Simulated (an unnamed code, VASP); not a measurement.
## Si: VASP beside the unnamed code

```
CELL_PARAMETERS angstrom
-1.31704 1.46466 1.88190
1.31704 -1.46466 1.88190
1.31704 1.46466 -1.88190
ATOMIC_POSITIONS crystal
Si 0.00000 0.00000 0.00000
```

Alike in both runs: functional PBE; k mesh 8 × 8 × 8; occupations gaussian, width 0.1 eV; no spin polarisation.

The unnamed code relaxed the structure, and its values are those at the end. VASP's run is a single point on that final structure, the one shown.

|  | VASP | unnamed code |
| --- | --- | --- |
| version | VASP 6.6.1 | unnamed code |
| potentials or method | VASP PAW PBE potentials, release 64 (Si) | scalar-relativistic, plane waves, PAW |
| plane-wave cutoff (eV) | 520 | 420 |
| valence electrons in the cell | 4 | 4 |

```tsv
	VASP	unnamed code	unnamed code less VASP
gap on the k mesh at the Fermi level (eV)	none	none	-
pressure (GPa)	-0.1	-0.1	+0.03
```

A gap of «none» marks a metal or a gap that the smearing closes.

The k mesh is coarse, so the values compare programs but aren't converged.

Cost of the runs:

- unnamed code: 22 s of wall time on 1 thread of an Intel Xeon at 2.5 GHz (Skylake/Cascade Lake), started by `dft run input.yaml --threads 1 --pin off --max-ram 2560MiB --backend cpu --events-out ev --progress --plain --runs-dir out`.

Each run was timed once on a host shared with other jobs, which can slow it. The unnamed code's time covers its whole relaxation, of 9 steps. The unnamed code was a development build. These times show the scale of the cost.
